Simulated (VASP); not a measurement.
Ru:

```
Ru
1.0
     2.70580    0.00000    0.00000
    -1.35290    2.34329    0.00000
     0.00000    0.00000    4.28190
Ru
2
Direct
  0.33333 0.66667 0.25000
  0.66667 0.33333 0.75000
```

```yaml
Program: VASP 6.6.1
Task: relaxation of cell and atoms
Functional: PBEsol
Potentials_or_basis: VASP PAW PBE potentials, release 64 (Ru_pv)
Cutoff: 500 eV
k_mesh: 13 × 13 × 7
Occupations: fermi-dirac, width 0.15 eV
Spin: no spin polarisation
```

At the start: pressure -5.8 GPa; volume 13.57 Å³/atom.

How do energy, volume and symmetry change on relaxing?

Over 7 steps the energy falls by 4.4 meV/atom and the volume is 13.34 Å³/atom (-1.8 %); space group P6_3/mmc (No. 194, to 0.1 Å) before and after.

The path:
| step | energy change (eV) | largest force (eV/Å) | pressure (GPa) | volume (Å³) |
| --- | --- | --- | --- | --- |
| 1 | 0.0000 | 0.0000 | -5.79 | 27.15 |
| 2 | 0.0822 | 0.0000 | 21.57 | 25.27 |
| 3 | -0.0088 | 0.0000 | -0.11 | 26.69 |
| 4 | -0.0088 | 0.0000 | 0.03 | 26.68 |
| 5 | -0.0088 | 0.0000 | 0.15 | 26.67 |
| 6 | -0.0088 | 0.0000 | 0.10 | 26.67 |
| 7 | -0.0089 | 0.0000 | 0.12 | 26.67 |

Final structure:
```
CELL_PARAMETERS angstrom
2.69232 0.00000 0.00000
-1.34616 2.33162 0.00000
0.00000 0.00000 4.24894
ATOMIC_POSITIONS crystal
Ru 0.33333 0.66667 0.25000
Ru 0.66667 0.33333 0.75000
```

Caveat: the PAW data sets were made with another functional, which shifts forces and pressure a little.

Run time: the PBEsol cell relaxation behind this (2 atoms in its input) took 3.8 min of wall time on one MPI rank of Intel Xeon 8481C. Command: `mpirun -np 1 vasp_std > vasp.out`. The host was shared with other jobs.
